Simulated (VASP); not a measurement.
# ZrSi7O16 (a cell with a defect) in VASP: relaxation of the atoms with PBE

Aim: the relaxation of the atoms of ZrSi7O16 (a cell with a defect) with PBE.

Program: VASP 6.6.1. These are calculated values, not measurements. Logs are shortened: lines on timing, memory, paths and dates and some standing lists are left out, and cuts for length are marked.

## (1) The cell of the first run

The cell holds a defect, 24 atoms: a = 7.108 Å, b = 7.108 Å, c = 7.372 Å, α = 90.00°, β = 90.00°, γ = 90.00°.

## (2) Relaxation of the atoms, PBE

INCAR reads:

```
SYSTEM = ZrSi7O16
PREC = Accurate ; ENCUT = 520
EDIFF = 1E-6 ; ISMEAR = 0
SIGMA = 0.02 ; LREAL = Auto
LASPH = .TRUE. ; NELM = 80
ALGO = Normal ; ISIF = 2
LWAVE = .FALSE. ; LCHARG = .FALSE.
GGA = PE ; IBRION = 2
NSW = 60 ; EDIFFG = -0.03
KPAR = 2
```

KPOINTS reads:

```
Automatic mesh
0
Gamma
  2 2 2
  0.5 0.5 0.5
```

POSCAR reads:

```
ZrSi7O16
1.0
    5.0262964608     -5.0262964608      0.0000000000
   -5.0262964608     -5.0262964608      0.0000000000
    0.0000000000      0.0000000000     -7.3717295607
Zr Si O
1 7 16
Direct
    0.5000000000      0.5000000000      0.0000000000
    0.0000000000      0.5000000000      0.5000000000
    0.0000000000      1.0000000000      1.0000000000
    0.5000000000      1.0000000000      0.5000000000
    0.7500000000      0.2500000000      0.2500000000
    0.2500000000      0.2500000000      0.7500000000
    0.2500000000      0.7500000000      0.2500000000
    0.7500000000      0.7500000000      0.7500000000
    0.9212397464      0.3287602536      0.3750000000
    0.4212397464      0.3287602536      0.8750000000
    0.4212397464      0.8287602536      0.3750000000
    0.9212397464      0.8287602536      0.8750000000
    0.8287602536      0.0787602536      0.1250000000
    0.3287602536      0.0787602536      0.6250000000
    0.3287602536      0.5787602536      0.1250000000
    0.8287602536      0.5787602536      0.6250000000
    0.6712397464      0.4212397464      0.1250000000
    0.1712397464      0.4212397464      0.6250000000
    0.1712397464      0.9212397464      0.1250000000
    0.6712397464      0.9212397464      0.6250000000
    0.5787602536      0.1712397464      0.3750000000
    0.0787602536      0.1712397464      0.8750000000
    0.0787602536      0.6712397464      0.3750000000
    0.5787602536      0.6712397464      0.8750000000
```

Potentials or basis: VASP PAW PBE potentials, release 64 (Zr_sv, Si, O).

Launch:

```
> cat potpaw_PBE.64/Zr_sv/POTCAR potpaw_PBE.64/Si/POTCAR potpaw_PBE.64/O/POTCAR > POTCAR
> mpirun -np 2 vasp_std > vasp.out
```

OUTCAR:

```text
SYSTEM = ZrSi7O16
   PREC = Accurate
   ENCUT = 520
   EDIFF = 1E-6
   ISMEAR = 0
   LREAL = Auto
   LASPH = .TRUE.
   NELM = 80
   ISIF = 2
   GGA = PE
   IBRION = 2
   NSW = 60
   EDIFFG = -0.03

 ion  position               nearest neighbor table
   1  0.500  0.500  0.000-  10 1.63  15 1.63  17 1.63  24 1.63   5 3.12   6 3.12   7 3.12   8 3.12

   2  0.000  0.500  0.500-   9 1.63  16 1.63  18 1.63  23 1.63   5 3.12   6 3.12   7 3.12   8 3.12

   3  0.000  0.000  0.000-  12 1.63  13 1.63  19 1.63  22 1.63   5 3.12   6 3.12   7 3.12   8 3.12
[... 13 lines left out ...]
  11  0.421  0.829  0.375-   4 1.63   7 1.63
  12  0.921  0.829  0.875-   3 1.63   8 1.63
  13  0.829  0.079  0.125-   3 1.63   5 1.63
  14  0.329  0.079  0.625-   4 1.63   6 1.63
[... 8 lines left out ...]
  23  0.079  0.671  0.375-   2 1.63   7 1.63
  24  0.579  0.671  0.875-   1 1.63   8 1.63

  LATTYP: Found a simple tetragonal cell.
 ALAT       =     7.1082566234
 C/A-ratio  =     1.0370657605

  Lattice vectors:

 A1 = (   5.0262964608,  -5.0262964608,   0.0000000000)
 A2 = (  -5.0262964608,  -5.0262964608,   0.0000000000)
 A3 = (   0.0000000000,   0.0000000000,  -7.3717295607)

Analysis of symmetry for initial positions (statically):
=====================================================================
 Subroutine PRICEL returns:
 Original cell was already a primitive cell.

 Routine SETGRP: Setting up the symmetry group for a
 simple tetragonal supercell.

 Subroutine GETGRP returns: Found  4 space group operations
 (whereof  4 operations were pure point group operations)
 out of a pool of 16 trial point group operations.

The static configuration has the point symmetry S_4 .

Analysis of symmetry for dynamics (positions and initial velocities):
=====================================================================
 Subroutine PRICEL returns:
 Original cell was already a primitive cell.

 Routine SETGRP: Setting up the symmetry group for a
 simple tetragonal supercell.

 Subroutine GETGRP returns: Found  4 space group operations
 (whereof  4 operations were pure point group operations)
 out of a pool of 16 trial point group operations.

The dynamic configuration has the point symmetry S_4 .

 Subroutine INISYM returns: Found  4 space group operations
 (whereof  4 operations are pure point group operations),
 and found     1 'primitive' translations

----------------------------------------------------------------------------------------

                                     Primitive cell

  volume of cell :     372.4737

  direct lattice vectors                    reciprocal lattice vectors
     5.026296461 -5.026296461  0.000000000     0.099476822 -0.099476822  0.000000000
    -5.026296461 -5.026296461  0.000000000    -0.099476822 -0.099476822  0.000000000
     0.000000000  0.000000000 -7.371729561     0.000000000  0.000000000 -0.135653376

  length of vectors
     7.108256623  7.108256623  7.371729561     0.140681471  0.140681471  0.135653376

  position of ions in fractional coordinates (direct lattice)
     0.500000000  0.500000000  0.000000000
     0.000000000  0.500000000  0.500000000
     0.000000000  0.000000000  0.000000000
     0.500000000  0.000000000  0.500000000
     0.750000000  0.250000000  0.250000000
     0.250000000  0.250000000  0.750000000
[... 16 lines left out ...]
     0.078760254  0.671239746  0.375000000
     0.578760254  0.671239746  0.875000000

  ion indices of the primitive-cell ions
   primitive index   ion index
                 1           1
                 2           2
                 3           3
                 4           4
                 5           5
                 6           6
[... 16 lines left out ...]
                23          23
                24          24

----------------------------------------------------------------------------------------

 KPOINTS: Automatic mesh

Automatic generation of k-mesh.
 Grid dimensions read from file:
 generate k-points for:    2    2    2

 Generating k-lattice:

  Cartesian coordinates                     Fractional coordinates (reciprocal lattice)
     0.049738411 -0.049738411  0.000000000     0.500000000  0.000000000  0.000000000
    -0.049738411 -0.049738411  0.000000000     0.000000000  0.500000000  0.000000000
     0.000000000  0.000000000 -0.067826688     0.000000000  0.000000000  0.500000000

  Length of vectors
     0.070340736  0.070340736  0.067826688

  Shift w.r.t. Gamma in fractional coordinates (k-lattice)
     0.500000000  0.500000000  0.500000000

 Subroutine IBZKPT returns following result:
 ===========================================

 Found      1 irreducible k-points:

 Following reciprocal coordinates:
            Coordinates               Weight
  0.250000  0.250000  0.250000      8.000000
   k-points           NKPTS =      1   k-points in BZ     NKDIM =      1   number of bands    NBANDS=     81
   number of dos      NEDOS =    301   number of ions     NIONS =     24
   total plane-waves  NPLWV = 163296
   dimension x,y,z NGX =    54 NGY =   54 NGZ =   56
   dimension x,y,z NGXF=   108 NGYF=  108 NGZF=  112
   ions per type =               1   7  16
   NGX,Y,Z   is equivalent  to a cutoff of  12.63, 12.63, 12.63 a.u.
   NGXF,Y,Z  is equivalent  to a cutoff of  25.26, 25.26, 25.26 a.u.
 SYSTEM =  ZrSi7O16
   PREC   = accura    normal or accurate (medium, high low for compatibility)
   ISTART =      0    job   : 0-new  1-cont  2-samecut
   ICHARG =      2    charge: 1-file 2-atom 10-const
   ISPIN  =      1    spin polarized calculation?
   LNONCOLLINEAR =      F non collinear calculations
   LSORBIT =      F    spin-orbit coupling
   LASPH  =      T    aspherical Exc in radial PAW
   ENCUT  =  520.0 eV  38.22 Ry    6.18 a.u.  13.22 13.22 13.71*2*pi/ulx,y,z
   NELM   =     80;   NELMIN=  2; NELMDL= -5     # of ELM steps
   EDIFF  = 0.1E-05   stopping-criterion for ELM
   LREAL  =      T    real-space projection
   EDIFFG = -.3E-01   stopping-criterion for IOM
   NSW    =     60    number of steps for IOM
   IBRION =      2    ionic relax: 0-MD 1-quasi-New 2-CG
   NFREE  =      1    steps in history (QN), initial steepest desc. (CG)
   ISIF   =      2    stress and relaxation
   ISYM   =      2    0-nonsym 1-usesym 2-fastsym
   POTIM  = 0.5000    time-step for ionic-motion
   TEBEG  =    0.0;   TEEND  =   0.0 temperature during run
   PSTRESS=    0.0 pullay stress
   NELECT =     136.0000    total number of electrons
   NUPDOWN=      -1.0000    fix difference up-down
   EMIN   =  10.00;   EMAX   =-10.00  energy-range for DOS
   EFERMI =   0.00;   METHOD = LEGACY
   ISMEAR =     0;   SIGMA  =   0.02  broadening in eV -4-tet -1-fermi 0-gaus
   EFERMI_NEDOS =   21; number of points for ismear=-14 and -15
   IALGO  =     38    algorithm
   IMIX   =      4    mixing-type and parameters
     AMIX     =   0.40;   BMIX     =  1.00
     AMIX_MAG =   1.60;   BMIX_MAG =  1.00
  volume/ion in A,a.u.               =      15.52       104.73
  Fermi-wavevector in a.u.,A,eV,Ry     =   1.170099  2.211166 18.628167  1.369132
  Thomas-Fermi vector in A             =   2.306562
   LORBIT       =      0    0 simple, 1 ext, 2 COOP (PROOUT), +10 PAW based schemes
   GGA     = PE    functional components
   LHFCALC =     F    Hartree Fock is set to
   AEXX    =    0.0000 exact exchange contribution
   IVDW    =     0    specifies the selected vdW correction
   LEPSILON=     F    determine dielectric tensor
   LRPA    =     F    only Hartree local field effects (RPA)
 conjugate gradient relaxation of ions
 non-spin polarized calculation
 Gauss-broadening in eV      SIGMA  =   0.02
  energy-cutoff  :      520.00
  volume of cell :      372.47
 maximum number of plane-waves:     10023
 NGX is ok and might be reduce to    54
   NGX = 27   NGY = 27   NGZ = 27

--------------------------------------- Ionic step        1  -------------------------------------------

 number of electron     136.0000011 magnetization

 Free energy of the ion-electron system (eV)
  ---------------------------------------------------
  ext. energy  EPLUGINS =         0.00000000
  ---------------------------------------------------
  free energy    TOTEN  =      -183.69291555 eV

  energy without entropy =     -183.69291555  energy(sigma->0) =     -183.69291555

------------------------ aborting loop because EDIFF is reached ----------------------------------------

  FORCE on cell =-STRESS in cart. coord.  units (eV):
  Direction    XX          YY          ZZ          XY          YZ          ZX
  --------------------------------------------------------------------------------------
  -------------------------------------------------------------------------------------
  Total       46.0160205     46.0160205     44.8003772     -0.0000010      0.0000000     -0.0000000
  in kB      197.9356624    197.9356624    192.7066324     -0.0000043      0.0000000     -0.0000000
  external PRESSURE =     196.1926524 kB  Pullay stress =       0.0000000 kB
[... 155 lines left out ...]
  FREE ENERGIE OF THE ION-ELECTRON SYSTEM (eV)
  ---------------------------------------------------
  free  energy   TOTEN  =      -190.1496173485 eV

  energy  without entropy=     -190.1496173485  energy(sigma->0) =     -190.14961735

 E-fermi :   0.0174     XC(G=0):  -8.1679

 val. band max:       -0.1891580501   @ k =   0.2500   0.2500   0.2500
 cond. band min:       5.8521524180   @ k =   0.2500   0.2500   0.2500
 fundamental gap:      6.0413104682
 Fermi energy:         0.0174321157

 k-point     1 :       0.2500    0.2500    0.2500
  band No.  band energies     occupation
      1     -46.7873      2.00000
      2     -25.2069      2.00000
      3     -25.2069      2.00000
      4     -25.1664      2.00000
      5     -19.3311      2.00000
      6     -19.0275      2.00000
[... 72 lines left out ...]
     79       8.8170      0.00000
     80       8.9407      0.00000
 [bands above 80 left out]

[... ionic steps 4 to 44 ...]

--------------------------------------- Ionic step       45  -------------------------------------------

 number of electron     135.9999996 magnetization

------------------------ aborting loop because EDIFF is reached ----------------------------------------
[... 111 lines left out ...]
--------------------------------------- Ionic step       47  -------------------------------------------

 number of electron     135.9999995 magnetization

 Free energy of the ion-electron system (eV)
  ---------------------------------------------------
  ext. energy  EPLUGINS =         0.00000000
  ---------------------------------------------------
  free energy    TOTEN  =      -193.62594148 eV

  energy without entropy =     -193.62594148  energy(sigma->0) =     -193.62594148

 E-fermi :  -0.2386     XC(G=0):  -8.2224

 val. band max:       -0.3509311684   @ k =   0.2500   0.2500   0.2500
 cond. band min:       5.7543384889   @ k =   0.2500   0.2500   0.2500
 fundamental gap:      6.1052696574
 Fermi energy:        -0.2385781251

 k-point     1 :       0.2500    0.2500    0.2500
  band No.  band energies     occupation
      1     -46.8438      2.00000
      2     -25.2825      2.00000
      3     -25.2825      2.00000
      4     -25.2360      2.00000
      5     -19.1623      2.00000
      6     -18.8436      2.00000
[... 72 lines left out ...]
     79       8.9471      0.00000
     80       9.0904      0.00000
 [bands above 80 left out]

------------------------ aborting loop because EDIFF is reached ----------------------------------------

  FORCE on cell =-STRESS in cart. coord.  units (eV):
  Direction    XX          YY          ZZ          XY          YZ          ZX
  --------------------------------------------------------------------------------------
  -------------------------------------------------------------------------------------
  Total        3.7283223      3.7283223      6.3667870      0.0000001     -0.0000000      0.0000000
  in kB       16.0371960     16.0371960     27.3864229      0.0000002     -0.0000000      0.0000000
  external PRESSURE =      19.8202717 kB  Pullay stress =       0.0000000 kB
[... 39 lines left out ...]
  FREE ENERGIE OF THE ION-ELECTRON SYSTEM (eV)
  ---------------------------------------------------
  free  energy   TOTEN  =      -193.6259414798 eV

  energy  without entropy=     -193.6259414798  energy(sigma->0) =     -193.62594148

 reached required accuracy - stopping structural energy minimisation
```

Run time: 27 min. Hardware: 2 MPI ranks of Intel Xeon Platinum 8259CL at 2.50GHz (Skylake/Cascade Lake), shared host; peak memory 0.44 GiB.

What came out:

```
Free energy                  : -193.6259 eV
Pressure after relaxing      : 2.0 GPa
Largest force after relaxing : 0.025 eV/Å
```

Forces in eV/Å, atoms in the order of the input:
```
Zr   0.000  0.000  0.000
Si   0.000  0.000 -0.010
Si   0.000  0.000  0.000
Si   0.000  0.000  0.010
Si  -0.010  0.006  0.022
Si  -0.006 -0.010 -0.022
Si   0.010 -0.006  0.022
Si   0.006  0.010 -0.022
O    0.005  0.005 -0.017
O   -0.005  0.012  0.018
O    0.002  0.014  0.003
O   -0.013 -0.017  0.000
O    0.017 -0.013  0.000
O   -0.005  0.005  0.017
O   -0.012 -0.005 -0.018
O   -0.014  0.002 -0.003
O    0.012  0.005 -0.018
O    0.014 -0.002 -0.003
O   -0.017  0.013  0.000
O    0.005 -0.005  0.017
O   -0.002 -0.014  0.003
O    0.013  0.017  0.000
O   -0.005 -0.005 -0.017
O    0.005 -0.012  0.018
```

Final structure:
```xyz
24
Lattice="5.0263 -5.0263 0.0000 -5.0263 -5.0263 0.0000 0.0000 0.0000 -7.3717" Properties=species:S:1:pos:R:3 pbc="T T T"
Zr    0.0000   -5.0263    0.0000
Si   -2.5131   -2.5131   -3.8814
Si    0.0000    0.0000    0.0000
Si    2.5131   -2.5131   -3.4904
Si    2.5774   -5.1667   -1.9464
Si    0.1404   -2.4489   -5.4254
Si   -2.5774   -4.8859   -1.9464
Si   -0.1404   -7.6037   -5.4254
O     3.0887   -6.2689   -3.0306
O     0.8331   -3.6452   -6.2743
O    -1.9890   -6.2644   -2.6141
O     0.3384   -8.7934   -6.4155
O     3.7671   -4.6879   -0.9562
O     1.2426   -1.9376   -4.3411
O    -1.3810   -4.1932   -1.0974
O     1.2381   -7.0153   -4.7576
O     1.3810   -5.8594   -1.0974
O    -1.2381   -3.0373   -4.7576
O    -3.7671   -5.3647   -0.9562
O    -1.2426   -8.1150   -4.3411
O     1.9890   -3.7882   -2.6141
O    -0.3384   -1.2592   -6.4155
O    -3.0887   -3.7837   -3.0306
O    -0.8331   -6.4073   -6.2743
```
